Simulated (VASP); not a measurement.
# InGaN2 (P3m1) in VASP: single point with PBEsol

Aim: the single point of InGaN2 with PBEsol.

Everything below comes from runs of VASP 6.6.1. Logs are shortened: lines on timing, memory, paths and dates and some standing lists are left out, and cuts for length are marked.

## (1) The cell of the first run

It takes space group P3m1 (No. 156, trigonal). Conventional cell: a = 3.399 Å, b = 3.399 Å, c = 5.552 Å, α = 90.00°, β = 90.00°, γ = 120.00°. In (site symmetry 3m) has 4 N at 2.13 to 2.20 Å within 2.8 Å. Within 2.6 Å of Ga (site symmetry 3m) lie 4 N at 1.94 to 2.05 Å. N (site symmetry 3m) has 1 Ga at 1.94 Å and 3 In at 2.13 Å within 2.6 Å. Within 2.7 Å of N (site symmetry 3m) lie 3 Ga at 2.05 Å and 1 In at 2.20 Å.

## (2) Single point, PBEsol

The input, INCAR:

```
ALGO     = Normal         # electronic algorithm
EDIFF    = 1E-6           # SCF threshold, eV
ENCUT    = 600            # plane-wave cutoff, eV
GGA      = PS             # functional
GGA_COMPAT= F            
ISIF     = 2              # what is computed and relaxed
ISMEAR   = 0              # smearing method
LASPH    = T              # aspherical terms in the spheres
LCHARG   = F              # write CHGCAR
LREAL    = F              # projectors in reciprocal space
LWAVE    = F              # write WAVECAR
NBANDS   = 26             # bands
NELM     = 120            # most SCF steps
PREC     = Accurate       # precision mode
SIGMA    = 0.01           # smearing width, eV
```

The input, KPOINTS:

```
k-points
0
Gamma
  3 3 2
```

The input, POSCAR:

```
InGaN2
1.0
    3.3992900000      0.0000000000      0.0000000000
   -1.6996400000      2.9438700000      0.0000000000
    0.0000000000      0.0000000000      5.5516100000
In Ga N
1 1 2
Direct
    0.0000000000      0.0000000000      0.9984000000
    0.6666666667      0.3333333333      0.4953600000
    0.6666666667      0.3333333333      0.1456200000
    0.0000000000      0.0000000000      0.6022200000
```

Potentials or basis: VASP PAW PBE potentials, release 64 (In_d, Ga_d, N).

The run is started by

```bash
> cat potpaw_PBE.64/In_d/POTCAR potpaw_PBE.64/Ga_d/POTCAR potpaw_PBE.64/N/POTCAR > POTCAR
> mpirun -np 1 vasp_std > vasp.out
```

OUTCAR:

```text
EDIFF = 1E-6
   ENCUT = 600
   GGA = PS
   ISIF = 2
   ISMEAR = 0
   LASPH = T
   LREAL = F
   NELM = 120
   PREC = Accurate

 ion  position               nearest neighbor table
   1  0.000  0.000  0.998-   3 2.13   3 2.13   3 2.13   4 2.20   2 3.39   2 3.39   2 3.39   2 3.41
                             2 3.41   2 3.41
   2  0.667  0.333  0.495-   3 1.94   4 2.05   4 2.05   4 2.05   1 3.39   1 3.39   1 3.39   1 3.41
                             1 3.41   1 3.41
   3  0.667  0.333  0.146-   2 1.94   1 2.13   1 2.13   1 2.13
   4  0.000  0.000  0.602-   2 2.05   2 2.05   2 2.05   1 2.20

  LATTYP: Found a hexagonal cell.
 ALAT       =     3.3992900000
 C/A-ratio  =     1.6331675144

  Lattice vectors:

 A1 = (   3.3992900000,   0.0000000000,   0.0000000000)
 A2 = (  -1.6996400000,   2.9438700000,   0.0000000000)
 A3 = (   0.0000000000,   0.0000000000,   5.5516100000)

Analysis of symmetry for initial positions (statically):
=====================================================================
 Subroutine PRICEL returns:
 Original cell was already a primitive cell.

 Routine SETGRP: Setting up the symmetry group for a
 hexagonal supercell.

 Subroutine GETGRP returns: Found  6 space group operations
 (whereof  6 operations were pure point group operations)
 out of a pool of 24 trial point group operations.

The static configuration has the point symmetry C_3v.

Analysis of symmetry for dynamics (positions and initial velocities):
=====================================================================
 Subroutine PRICEL returns:
 Original cell was already a primitive cell.

 Routine SETGRP: Setting up the symmetry group for a
 hexagonal supercell.

 Subroutine GETGRP returns: Found  6 space group operations
 (whereof  6 operations were pure point group operations)
 out of a pool of 24 trial point group operations.

The dynamic configuration has the point symmetry C_3v.

 Subroutine INISYM returns: Found  6 space group operations
 (whereof  6 operations are pure point group operations),
 and found     1 'primitive' translations

----------------------------------------------------------------------------------------

                                     Primitive cell

  volume of cell :      55.5553

  direct lattice vectors                    reciprocal lattice vectors
[... 69 lines left out ...]
   LASPH  =      T    aspherical Exc in radial PAW
   ENCUT  =  600.0 eV  44.10 Ry    6.64 a.u.   6.79  6.79 11.09*2*pi/ulx,y,z
   NELM   =    120;   NELMIN=  2; NELMDL= -5     # of ELM steps
   EDIFF  = 0.1E-05   stopping-criterion for ELM
   LREAL  =      F    real-space projection
   EDIFFG = 0.1E-04   stopping-criterion for IOM
   NSW    =      0    number of steps for IOM
   IBRION =     -1    ionic relax: 0-MD 1-quasi-New 2-CG
   NFREE  =      0    steps in history (QN), initial steepest desc. (CG)
   ISIF   =      2    stress and relaxation
   ISYM   =      2    0-nonsym 1-usesym 2-fastsym
   POTIM  = 0.5000    time-step for ionic-motion
   TEBEG  =    0.0;   TEEND  =   0.0 temperature during run
   PSTRESS=    0.0 pullay stress
   NELECT =      36.0000    total number of electrons
   NUPDOWN=      -1.0000    fix difference up-down
   EMIN   =  10.00;   EMAX   =-10.00  energy-range for DOS
   EFERMI =   0.00;   METHOD = LEGACY
   ISMEAR =     0;   SIGMA  =   0.01  broadening in eV -4-tet -1-fermi 0-gaus
   EFERMI_NEDOS =   21; number of points for ismear=-14 and -15
   IALGO  =     38    algorithm
   IMIX   =      4    mixing-type and parameters
     AMIX     =   0.40;   BMIX     =  1.00
     AMIX_MAG =   1.60;   BMIX_MAG =  1.00
  volume/ion in A,a.u.               =      13.89        93.73
  Fermi-wavevector in a.u.,A,eV,Ry     =   1.416665  2.677108 27.306060  2.006939
  Thomas-Fermi vector in A             =   2.537976
   LORBIT       =      0    0 simple, 1 ext, 2 COOP (PROOUT), +10 PAW based schemes
   GGA     = PS    functional components
   LHFCALC =     F    Hartree Fock is set to
   AEXX    =    0.0000 exact exchange contribution
   IVDW    =     0    specifies the selected vdW correction
   LEPSILON=     F    determine dielectric tensor
   LRPA    =     F    only Hartree local field effects (RPA)
 non-spin polarized calculation
 Gauss-broadening in eV      SIGMA  =   0.01
  energy-cutoff  :      600.00
  volume of cell :       55.56
 maximum number of plane-waves:      1870
 NGX is ok and might be reduce to    28
   NGX = 13   NGY = 13   NGZ = 23

 number of electron      36.0000006 magnetization

 Free energy of the ion-electron system (eV)
  ---------------------------------------------------
  ext. energy  EPLUGINS =         0.00000000
  ---------------------------------------------------
  free energy    TOTEN  =       -24.08113627 eV

  energy without entropy =      -24.08113627  energy(sigma->0) =      -24.08113627

 E-fermi :   5.7998     XC(G=0): -11.1875

 val. band max:        5.7246704819   @ k =   0.0000   0.0000   0.0000
 cond. band min:       5.8549672285   @ k =   0.0000   0.0000   0.0000
 fundamental gap:      0.1302967466
 Fermi energy:         5.7998173135

 k-point     1 :       0.0000    0.0000    0.0000
  band No.  band energies     occupation
      1      -9.3833      2.00000
      2      -9.1299      2.00000
      3      -7.9693      2.00000
      4      -7.9693      2.00000
      5      -7.9065      2.00000
      6      -7.8294      2.00000
[... 163 lines left out ...]
     25      17.1959      0.00000
     26      17.5730      0.00000

------------------------ aborting loop because EDIFF is reached ----------------------------------------

  FORCE on cell =-STRESS in cart. coord.  units (eV):
  Direction    XX          YY          ZZ          XY          YZ          ZX
  --------------------------------------------------------------------------------------
  -------------------------------------------------------------------------------------
  Total       -1.6614312     -1.6614296     -2.2389595     -0.0000028      0.0000000     -0.0000000
  in kB      -47.9145221    -47.9144735    -64.5700365     -0.0000814      0.0000000     -0.0000000
  external PRESSURE =     -53.4663440 kB  Pullay stress =       0.0000000 kB

 VOLUME and BASIS-vectors are now :
 -----------------------------------------------------------------------------
  energy-cutoff  :      600.00
  volume of cell :       55.56
      direct lattice vectors                 reciprocal lattice vectors
     3.399290000  0.000000000  0.000000000     0.294179079  0.169843957  0.000000000
    -1.699640000  2.943870000  0.000000000     0.000000000  0.339688913  0.000000000
     0.000000000  0.000000000  5.551610000     0.000000000  0.000000000  0.180127927

 POSITION                                       TOTAL-FORCE (eV/Angst)
 -----------------------------------------------------------------------------------
      0.00000      0.00000      5.54273        -0.000000      0.000000     -0.017398
      1.69965      0.98129      2.75005         0.000000      0.000000     -0.035182
      1.69965      0.98129      0.80843        -0.000000     -0.000000      0.066080
      0.00000      0.00000      3.34329        -0.000000      0.000000     -0.013500
 -----------------------------------------------------------------------------------
    total drift:                               -0.000051     -0.000014     -0.000310

  FREE ENERGIE OF THE ION-ELECTRON SYSTEM (eV)
  ---------------------------------------------------
  free  energy   TOTEN  =       -24.0811362661 eV

  energy  without entropy=      -24.0811362661  energy(sigma->0) =      -24.08113627
```

OSZICAR:

```text
N       E                     dE             d eps       ncg     rms          rms(c)
DAV:   1     0.326362893740E+03    0.32636E+03   -0.18726E+04   322   0.243E+03
DAV:   2     0.173662998133E+02   -0.30900E+03   -0.29303E+03   344   0.493E+02
DAV:   3    -0.261735054678E+02   -0.43540E+02   -0.42590E+02   384   0.164E+02
DAV:   4    -0.279848788496E+02   -0.18114E+01   -0.18023E+01   388   0.352E+01
DAV:   5    -0.280631153962E+02   -0.78237E-01   -0.78189E-01   444   0.674E+00    0.122E+01
DAV:   6    -0.240748923350E+02    0.39882E+01   -0.10915E+01   528   0.501E+01    0.617E+00
DAV:   7    -0.241309324233E+02   -0.56040E-01   -0.14442E+00   330   0.938E+00    0.289E+00
DAV:   8    -0.240917488049E+02    0.39184E-01   -0.11641E-01   488   0.375E+00    0.108E+00
DAV:   9    -0.240807319452E+02    0.11017E-01   -0.19558E-02   462   0.215E+00    0.209E-01
DAV:  10    -0.240809111741E+02   -0.17923E-03   -0.22568E-03   374   0.400E-01    0.144E-01
DAV:  11    -0.240811577496E+02   -0.24658E-03   -0.66077E-04   450   0.252E-01    0.437E-02
DAV:  12    -0.240811325795E+02    0.25170E-04   -0.13649E-04   492   0.159E-01    0.154E-02
DAV:  13    -0.240811361173E+02   -0.35377E-05   -0.24385E-05   332   0.350E-02    0.614E-03
DAV:  14    -0.240811362661E+02   -0.14882E-06   -0.13278E-06   282   0.141E-02
   1 F= -.24081136E+02 E0= -.24081136E+02  d E =-.193655E-16
```

stdout:

```text
POSCAR found type information on POSCAR InGaN
 POSCAR found :  3 types and       4 ions
 scaLAPACK will be used
 -----------------------------------------------------------------------------
|                                                                             |
|                                                                             |
|     You enforced a specific xc type in the INCAR file but a different       |
|     I HOPE YOU KNOW WHAT YOU ARE DOING!                                     |
|                                                                             |
 -----------------------------------------------------------------------------

 LDA part: xc-table for (Slater+PW92), standard interpolation
 POSCAR, INCAR and KPOINTS ok, starting setup
 FFT: planning ... GRIDC
 FFT: planning ... GRID_SOFT
 FFT: planning ... GRID
 WAVECAR not read
 entering main loop
```

Wall time 14 s (1 thread of Intel Xeon Platinum 8488C (Sapphire Rapids), shared host); peak memory 0.18 GiB.

What came out:

```
Free energy            : -24.0811 eV
Pressure               : -5.3 GPa
Largest force          : 0.066 eV/Å
Band gap on the k mesh : 0.13 eV, direct
```

Forces in eV/Å, atoms in the order of the input:
```
In   0.000  0.000 -0.017
Ga   0.000  0.000 -0.035
N    0.000  0.000  0.066
N    0.000  0.000 -0.013
```

Stress tensor (GPa, compression positive):
```
-4.79  0.00  0.00
 0.00 -4.79  0.00
 0.00  0.00 -6.46
```

Caveat: the k points lie up to 0.71 Å⁻¹ apart; the PAW data sets were made with another functional, which shifts forces and pressure a little; spin-orbit coupling is left out, which moves the levels of the heavy elements.
